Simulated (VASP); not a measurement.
# Ga2PN (I4cm) in VASP: single point with PBE

Aim: the single point of Ga2PN with PBE.

Program: VASP 6.6.1. These are calculated values, not measurements. Logs are shortened: lines on timing, memory, paths and dates and some standing lists are left out, and cuts for length are marked.

## 1. The cell of the first run

The typed cell holds 8 atoms: a = 5.435 Å, b = 5.435 Å, c = 5.435 Å, α = 116.28°, β = 116.28°, γ = 96.57°.

The cell was generated, and may not be a known phase.

## 2. Single point, PBE

File INCAR:

```
PREC = Accurate
ENCUT = 600
EDIFF = 1E-6
ISMEAR = 0
SIGMA = 0.15
LREAL = False
LASPH = True
NELM = 120
ALGO = Normal
ISIF = 2
LWAVE = False
LCHARG = False
GGA = PE
NBANDS = 46
GGA_COMPAT = False
```

File KPOINTS:

```
regular mesh
0
Gamma
  3 3 3
```

File POSCAR:

```
Ga2PN
1.0
   -2.8685916967      2.8685916967      3.6166944177
    2.8685916967     -2.8685916967      3.6166944177
    2.8685916967      2.8685916967     -3.6166944177
Ga P N
4 2 2
Direct
    0.7653533410      0.2653533410      0.0800472289
    0.1853061121      0.6853061121      0.9199527711
    0.6853061121      0.7653533410      0.5000000000
    0.2653533410      0.1853061121      0.5000000000
    0.7252533616      0.2252533616      0.5000000000
    0.2252533616      0.7252533616      0.5000000000
    0.4750872053      0.4750872053      0.0000000000
    0.9750872053      0.9750872053      0.0000000000
```

Potentials or basis: VASP PAW PBE potentials, release 64 (Ga_d, P, N).

Launch:

```sh
cat potpaw_PBE.64/Ga_d/POTCAR potpaw_PBE.64/P/POTCAR potpaw_PBE.64/N/POTCAR > POTCAR
mpirun -np 1 vasp_std > vasp.out
```

OUTCAR:

```text
PREC = Accurate
   ENCUT = 600
   EDIFF = 1E-6
   ISMEAR = 0
   LREAL = False
   LASPH = True
   NELM = 120
   ISIF = 2
   GGA = PE

 ion  position               nearest neighbor table
   1  0.765  0.265  0.080-   7 2.05   8 2.05   6 2.48   5 2.48   3 2.91   4 2.91   3 2.91   4 2.91

   2  0.185  0.685  0.920-   7 2.05   8 2.05   6 2.48   5 2.48   3 2.91   4 2.91   4 2.91   3 2.91

   3  0.685  0.765  0.500-   8 2.05   7 2.05   5 2.48   6 2.48   1 2.91   2 2.91   1 2.91   2 2.91

   4  0.265  0.185  0.500-   7 2.05   8 2.05   5 2.48   6 2.48   1 2.91   2 2.91   2 2.91   1 2.91

   5  0.725  0.225  0.500-   3 2.48   4 2.48   1 2.48   2 2.48
   6  0.225  0.725  0.500-   1 2.48   2 2.48   3 2.48   4 2.48
   7  0.475  0.475  0.000-   1 2.05   2 2.05   3 2.05   4 2.05
   8  0.975  0.975  0.000-   1 2.05   2 2.05   4 2.05   3 2.05

  LATTYP: Found a body centered tetragonal cell.
 ALAT       =     5.7371833934
 C/A-ratio  =     1.2607909386

  Lattice vectors:

 A1 = (  -2.8685916967,   2.8685916967,   3.6166944177)
 A2 = (   2.8685916967,  -2.8685916967,   3.6166944177)
 A3 = (   2.8685916967,   2.8685916967,  -3.6166944177)

Analysis of symmetry for initial positions (statically):
=====================================================================
 Subroutine PRICEL returns:
 Original cell was already a primitive cell.

 Routine SETGRP: Setting up the symmetry group for a
 body centered tetragonal supercell.

 Subroutine GETGRP returns: Found  8 space group operations
 (whereof  4 operations were pure point group operations)
 out of a pool of 16 trial point group operations.

The static configuration has the point symmetry     .
 The point group associated with its full space group is C_4v.

Analysis of symmetry for dynamics (positions and initial velocities):
=====================================================================
 Subroutine PRICEL returns:
 Original cell was already a primitive cell.

 Routine SETGRP: Setting up the symmetry group for a
 body centered tetragonal supercell.

 Subroutine GETGRP returns: Found  8 space group operations
 (whereof  4 operations were pure point group operations)
 out of a pool of 16 trial point group operations.

The dynamic configuration has the point symmetry C_4v.
 The point group associated with its full space group is C_4v.

 Subroutine INISYM returns: Found  8 space group operations
 (whereof  4 operations are pure point group operations),
 and found     1 'primitive' translations

----------------------------------------------------------------------------------------

                                     Primitive cell

  volume of cell :     119.0445

  direct lattice vectors                    reciprocal lattice vectors
    -2.868591697  2.868591697  3.616694418     0.000000000  0.174301557  0.138247787
     2.868591697 -2.868591697  3.616694418     0.174301557  0.000000000  0.138247787
     2.868591697  2.868591697 -3.616694418     0.174301557  0.174301557  0.000000000

  length of vectors
     5.434897897  5.434897897  5.434897897     0.222471309  0.222471309  0.246499626

  position of ions in fractional coordinates (direct lattice)
     0.765353341  0.265353341  0.080047229
     0.185306112  0.685306112  0.919952771
     0.685306112  0.765353341  0.500000000
     0.265353341  0.185306112  0.500000000
     0.725253362  0.225253362  0.500000000
     0.225253362  0.725253362  0.500000000
     0.475087205  0.475087205  0.000000000
     0.975087205  0.975087205  0.000000000

  ion indices of the primitive-cell ions
   primitive index   ion index
                 1           1
                 2           2
                 3           3
                 4           4
                 5           5
                 6           6
                 7           7
                 8           8

----------------------------------------------------------------------------------------

 KPOINTS: regular mesh

Automatic generation of k-mesh.
 Grid dimensions read from file:
 generate k-points for:    3    3    3

 Generating k-lattice:

  Cartesian coordinates                     Fractional coordinates (reciprocal lattice)
     0.000000000  0.058100519  0.046082596     0.333333333 -0.000000000  0.000000000
     0.058100519  0.000000000  0.046082596    -0.000000000  0.333333333  0.000000000
     0.058100519  0.058100519  0.000000000     0.000000000  0.000000000  0.333333333

  Length of vectors
     0.074157103  0.074157103  0.082166542

  Shift w.r.t. Gamma in fractional coordinates (k-lattice)
     0.000000000  0.000000000  0.000000000

 Subroutine IBZKPT returns following result:
 ===========================================

 Found      6 irreducible k-points:

 Following reciprocal coordinates:
            Coordinates               Weight
  0.000000  0.000000  0.000000      1.000000
  0.333333  0.000000 -0.000000      8.000000
  0.333333  0.333333  0.000000      8.000000
 -0.333333  0.333333  0.000000      4.000000
 -0.333333  0.333333  0.333333      4.000000
 -0.333333 -0.333333  0.333333      2.000000
   k-points           NKPTS =      6   k-points in BZ     NKDIM =      6   number of bands    NBANDS=     46
   number of dos      NEDOS =    301   number of ions     NIONS =      8
   total plane-waves  NPLWV = 110592
   dimension x,y,z NGX =    48 NGY =   48 NGZ =   48
   dimension x,y,z NGXF=    96 NGYF=   96 NGZF=   96
   ions per type =               4   2   2
   NGX,Y,Z   is equivalent  to a cutoff of  14.68, 14.68, 14.68 a.u.
   NGXF,Y,Z  is equivalent  to a cutoff of  29.37, 29.37, 29.37 a.u.
 SYSTEM =  unknown system
   PREC   = accura    normal or accurate (medium, high low for compatibility)
   ISTART =      0    job   : 0-new  1-cont  2-samecut
   ICHARG =      2    charge: 1-file 2-atom 10-const
   ISPIN  =      1    spin polarized calculation?
   LNONCOLLINEAR =      F non collinear calculations
   LSORBIT =      F    spin-orbit coupling
   LASPH  =      T    aspherical Exc in radial PAW
   ENCUT  =  600.0 eV  44.10 Ry    6.64 a.u.  10.85 10.85 10.85*2*pi/ulx,y,z
   NELM   =    120;   NELMIN=  2; NELMDL= -5     # of ELM steps
   EDIFF  = 0.1E-05   stopping-criterion for ELM
   LREAL  =      F    real-space projection
   EDIFFG = 0.1E-04   stopping-criterion for IOM
   NSW    =      0    number of steps for IOM
   IBRION =     -1    ionic relax: 0-MD 1-quasi-New 2-CG
   NFREE  =      0    steps in history (QN), initial steepest desc. (CG)
   ISIF   =      2    stress and relaxation
   ISYM   =      2    0-nonsym 1-usesym 2-fastsym
   POTIM  = 0.5000    time-step for ionic-motion
   TEBEG  =    0.0;   TEEND  =   0.0 temperature during run
   PSTRESS=    0.0 pullay stress
   NELECT =      72.0000    total number of electrons
   NUPDOWN=      -1.0000    fix difference up-down
   EMIN   =  10.00;   EMAX   =-10.00  energy-range for DOS
   EFERMI =   0.00;   METHOD = LEGACY
   ISMEAR =     0;   SIGMA  =   0.15  broadening in eV -4-tet -1-fermi 0-gaus
   EFERMI_NEDOS =   21; number of points for ismear=-14 and -15
   IALGO  =     38    algorithm
   IMIX   =      4    mixing-type and parameters
     AMIX     =   0.40;   BMIX     =  1.00
     AMIX_MAG =   1.60;   BMIX_MAG =  1.00
  volume/ion in A,a.u.               =      14.88       100.42
  Fermi-wavevector in a.u.,A,eV,Ry     =   1.384467  2.616263 26.078947  1.916749
  Thomas-Fermi vector in A             =   2.508968
   LORBIT       =      0    0 simple, 1 ext, 2 COOP (PROOUT), +10 PAW based schemes
   GGA     = PE    functional components
   LHFCALC =     F    Hartree Fock is set to
   AEXX    =    0.0000 exact exchange contribution
   IVDW    =     0    specifies the selected vdW correction
   LEPSILON=     F    determine dielectric tensor
   LRPA    =     F    only Hartree local field effects (RPA)
 non-spin polarized calculation
 Gauss-broadening in eV      SIGMA  =   0.15
  energy-cutoff  :      600.00
  volume of cell :      119.04
 maximum number of plane-waves:      3998
 NGX is ok and might be reduce to    48

 number of electron      72.0000000 magnetization

 Free energy of the ion-electron system (eV)
  ---------------------------------------------------
  ext. energy  EPLUGINS =         0.00000000
  ---------------------------------------------------
  free energy    TOTEN  =       -36.30849639 eV

  energy without entropy =      -36.28092324  energy(sigma->0) =      -36.29470982

 E-fermi :   5.5774     XC(G=0): -11.0554

 val. band max:        5.4920868874   @ k =  -0.3333   0.3333   0.0000
 cond. band min:       5.7755743621   @ k =  -0.3333   0.3333   0.3333
 fundamental gap:      0.2834874747
 Fermi energy:         5.5774205278

 k-point     1 :       0.0000    0.0000    0.0000
  band No.  band energies     occupation
      1     -10.3463      2.00000
      2      -9.2582      2.00000
      3      -9.1442      2.00000
      4      -9.1238      2.00000
      5      -9.1238      2.00000
      6      -9.0958      2.00000
[... 38 lines left out ...]
     45      14.0198      0.00000
     46      14.5224      0.00000

 k-point     2 :       0.3333    0.0000   -0.0000
  band No.  band energies     occupation
      1     -10.1061      2.00000
      2      -9.5562      2.00000
      3      -9.1862      2.00000
      4      -9.1189      2.00000
      5      -9.0857      2.00000
      6      -9.0731      2.00000
[... 38 lines left out ...]
     45      12.5372      0.00000
     46      12.6915      0.00000

 k-point     3 :       0.3333    0.3333    0.0000
  band No.  band energies     occupation
      1      -9.9398      2.00000
      2      -9.6942      2.00000
      3      -9.1059      2.00000
      4      -9.1012      2.00000
      5      -9.0825      2.00000
      6      -9.0516      2.00000
[... 38 lines left out ...]
     45      12.1935      0.00000
     46      12.8607      0.00000

 k-point     4 :      -0.3333    0.3333    0.0000
  band No.  band energies     occupation
      1      -9.9812      2.00000
      2      -9.6609      2.00000
      3      -9.1778      2.00000
      4      -9.0854      2.00000
      5      -9.0536      2.00000
      6      -9.0439      2.00000
[... 38 lines left out ...]
     45      13.1528      0.00000
     46      13.3146      0.00000

 k-point     5 :      -0.3333    0.3333    0.3333
  band No.  band energies     occupation
      1     -10.0591      2.00000
      2      -9.5852      2.00000
      3      -9.1121      2.00000
      4      -9.1110      2.00000
      5      -9.0880      2.00000
      6      -9.0857      2.00000
[... 38 lines left out ...]
     45      11.2885      0.00000
     46      11.6241      0.00000

 k-point     6 :      -0.3333   -0.3333    0.3333
  band No.  band energies     occupation
      1     -10.2828      2.00000
      2      -9.1526      2.00000
      3      -9.1305      2.00000
      4      -9.1266      2.00000
      5      -9.1266      2.00000
      6      -9.0931      2.00000
[... 38 lines left out ...]
     45      10.5316      0.00000
     46      12.3376      0.00000

------------------------ aborting loop because EDIFF is reached ----------------------------------------

  FORCE on cell =-STRESS in cart. coord.  units (eV):
  Direction    XX          YY          ZZ          XY          YZ          ZX
  --------------------------------------------------------------------------------------
  -------------------------------------------------------------------------------------
  Total        0.1069286      0.1069286     -0.2686091      0.0000000      0.0000000      0.0000000
  in kB        1.4391144      1.4391144     -3.6151137      0.0000000      0.0000000      0.0000000
  external PRESSURE =      -0.2456283 kB  Pullay stress =       0.0000000 kB

 VOLUME and BASIS-vectors are now :
 -----------------------------------------------------------------------------
  energy-cutoff  :      600.00
  volume of cell :      119.04
      direct lattice vectors                 reciprocal lattice vectors
    -2.868591697  2.868591697  3.616694418     0.000000000  0.174301557  0.138247787
     2.868591697 -2.868591697  3.616694418     0.174301557  0.000000000  0.138247787
     2.868591697  2.868591697 -3.616694418     0.174301557  0.174301557  0.000000000

 POSITION                                       TOTAL-FORCE (eV/Angst)
 -----------------------------------------------------------------------------------
     -1.20467      1.66392      3.43824         0.009433      0.009433     -0.000016
      4.07326      1.20467     -0.17845        -0.009433     -0.009433     -0.000016
      1.66392      1.20467      3.43824         0.009433     -0.009433     -0.000016
      1.20467      1.66392     -0.17845        -0.009433      0.009433     -0.000016
      0.00000      2.86859      1.62935        -0.000000     -0.000000     -0.001053
      2.86859      0.00000      1.62935         0.000000      0.000000     -0.001053
      0.00000      0.00000      3.43649        -0.000000     -0.000000      0.001085
      0.00000      0.00000      7.05318        -0.000000     -0.000000      0.001085
 -----------------------------------------------------------------------------------
    total drift:                               -0.000002     -0.000002     -0.000210

  FREE ENERGIE OF THE ION-ELECTRON SYSTEM (eV)
  ---------------------------------------------------
  free  energy   TOTEN  =       -36.3084963924 eV

  energy  without entropy=      -36.2809232440  energy(sigma->0) =      -36.29470982
```

It used 64 s of CPU time on 1 thread of Intel(R) Xeon(R) Processor (Emerald Rapids), on a shared host.

Results:

- Free energy: -36.3085 eV
- Pressure: 0.0 GPa
- Largest force: 0.013 eV/Å
- Band gap on the k mesh: zero (bands 36 and 37 overlap by 0.56 eV)

Forces in eV/Å, atoms in the order of the input:
```
Ga   0.009  0.009  0.000
Ga  -0.009 -0.009  0.000
Ga   0.009 -0.009  0.000
Ga  -0.009  0.009  0.000
P    0.000  0.000 -0.001
P    0.000  0.000 -0.001
N    0.000  0.000  0.001
N    0.000  0.000  0.001
```

Levels at points of the mesh, in eV from the Fermi level:
```csv
k point,band 32,band 33,band 34,band 35,band 36,band 37,band 38,band 39,band 40,band 41
"(0.00, 0.00, 0.00)",-2.79,-1.76,-1.66,-0.42,-0.42,0.39,0.59,3.42,3.42,3.71
```

Caveat: the k points lie up to 0.47 Å⁻¹ apart, too coarse for converged energies and pressures of a metal; semilocal functionals underestimate gaps, and a narrow one can read as zero.

The gap in the log of VASP goes by the Fermi energy; the results here count the filled bands.